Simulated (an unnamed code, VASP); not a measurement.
Al3GaIr: VASP beside the unnamed code

```
CELL_PARAMETERS angstrom
4.59038 0.00000 0.00000
0.00000 4.59038 0.00000
0.00000 0.00000 4.59038
ATOMIC_POSITIONS crystal
Al 0.00000 0.50000 0.00000
Al 0.00000 0.00000 0.50000
Al 0.50000 0.00000 0.00000
Ga 0.00000 0.00000 0.00000
Ir 0.50000 0.50000 0.50000
```

Change from the starting cell: species swapped into the KMgF3 type (Pm-3m, No. 221).

Alike in both runs: functional PBE; k mesh 8 × 8 × 8; occupations gaussian, width 0.1 eV; no spin polarisation.

The unnamed code relaxed the structure, and its values are those at the end. VASP's run is a single point on that final structure, the one shown.

|  | VASP | unnamed code |
| --- | --- | --- |
| version | VASP 6.6.1 | unnamed code |
| potentials or method | VASP PAW PBE potentials, release 64 (Al, Ga_d, Ir) | scalar-relativistic, plane waves, PAW |
| plane-wave cutoff (eV) | 520 | 420 |
| valence electrons in the cell | 31 | 39 |

|  | VASP | unnamed code | unnamed code less VASP |
| --- | --- | --- | --- |
| gap on the k mesh at the Fermi level (eV) | none | none | - |
| pressure (GPa) | 0.0 | 0.0 | +0.01 |

A gap of «none» marks a metal or a gap that the smearing closes. VASP's potentials hold 31 valence electrons a cell and the unnamed code's 39, so a difference there can come from the potentials and not from the codes.

Neither program's run includes spin-orbit coupling.

How long it took:

- unnamed code: 9.5 s of wall time on 1 thread of an Intel Xeon 6975P-C (Granite Rapids), started by `dft run input.yaml --threads 1 --pin off --max-ram 2560MiB --backend cpu --events-out ev --progress --plain --runs-dir out`.

Each time is that of a single run on a host shared with other jobs, which can slow it. The unnamed code's time covers its whole relaxation, of 4 steps. The unnamed code was a development build. These times show the scale of the cost.
